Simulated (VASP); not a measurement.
Input of a VASP 6.6.1 run:

The input INCAR:

```
SYSTEM = Sr4Er
PREC     = Accurate       ! precision mode
ENCUT    = 500            ! plane-wave cutoff, eV
EDIFF    = 1E-7           ! SCF threshold, eV
ISMEAR   = 0              ! smearing method
SIGMA    = 0.1            ! smearing width, eV
LREAL    = .False.        ! projectors in reciprocal space
LASPH    = .True.         ! aspherical terms in the spheres
NELM     = 200            ! most SCF steps
ALGO     = Normal         ! electronic algorithm
ISIF     = 3              ! what is computed and relaxed
LWAVE    = .False.        ! write WAVECAR
LCHARG   = .False.        ! write CHGCAR
GGA      = PE             ! functional
IBRION   = 2              ! ionic algorithm
NSW      = 90             ! ionic steps
EDIFFG   = -0.04          ! ionic threshold
GGA_COMPAT= .False.      
NELMIN   = 4            
LMAXMIX  = 6              ! l up to which the mixer works
```

KPOINTS

```
regular mesh
0
Gamma
  4 4 4
  0 0 0
```

The input POSCAR:

```
Sr4Er
1.0
    4.5427104400      0.0000000000      0.0000000000
    0.0000000000      4.5427104400      0.0000000000
    0.0000000000      0.0000000000      4.5427104400
Sr Er
4 1
Direct
    0.5000000000      0.5000000000      0.5000000000
    0.0000000000      0.5000000000      0.5000000000
    0.5000000000      0.0000000000      0.5000000000
    0.5000000000      0.5000000000      0.0000000000
    0.0000000000      0.0000000000      0.0000000000
```

Potentials or basis: VASP PAW PBE potentials, release 64 (Sr_sv, Er_3), 4f in core.

Command:

```bash
$ cat potpaw_PBE.64/Sr_sv/POTCAR potpaw_PBE.64/Er_3/POTCAR > POTCAR
$ mpirun -np 1 vasp_std > vasp.out
```

(1) Predict the relaxed cell.

(2) Predict the space group after relaxing (to 0.1 Å).

Answers

(1) a = 6.367 Å, b = 6.367 Å, c = 6.367 Å, α = 90.00°, β = 90.00°, γ = 90.00°.

(2) Pm-3m (No. 221).

The PBE cell relaxation behind this (5 atoms in its input) took 3.8 min on one MPI rank of AMD EPYC 7R13 (Zen 3). The host was shared with other jobs.
